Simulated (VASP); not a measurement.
A run of VASP 6.6.1 is set up as follows.

INCAR

```
SYSTEM = Ti
  ALGO = Normal
  EDIFF = 1E-7
  EDIFFG = -0.01
  ENCUT = 600
  GGA = PE
  IBRION = 2
  ISIF = 3
  ISMEAR = 0
  LASPH = .TRUE.
  LCHARG = .FALSE.
  LREAL = .FALSE.
  LWAVE = .FALSE.
  NELM = 80
  NSW = 100
  PREC = Accurate
  SIGMA = 0.1
```

Contents of KPOINTS:

```
k-points
0
G
  22 22 22
  0 0 0
```

POSCAR

```
Ti
1.0
    2.6120080534      0.0000000000      0.0000000000
    0.0000000000      2.6120080534      0.0000000000
    0.0000000000      0.0000000000      2.6120080534
Ti
1
Direct
    0.0000000000      0.0000000000      0.0000000000
```

Potentials or basis: VASP PAW PBE potentials, release 64 (Ti_sv).

Launch:

```bash
$ cat potpaw_PBE.64/Ti_sv/POTCAR > POTCAR
$ mpirun -np 1 vasp_std > vasp.out
```

(1) Predict the relaxed volume.

(2) Predict the band gap on the k mesh.

(3) Estimate the space group after relaxing (to 0.1 Å).

## Answers

(1) 18.35 Å³/atom.

(2) zero (bands 6 and 7 overlap by 2.13 eV).

(3) Pm-3m (No. 221).

Time and hardware: the PBE cell relaxation behind this needed 53 s of wall time on one MPI rank of Intel Xeon 6975P-C (Granite Rapids). The host was shared with other jobs.
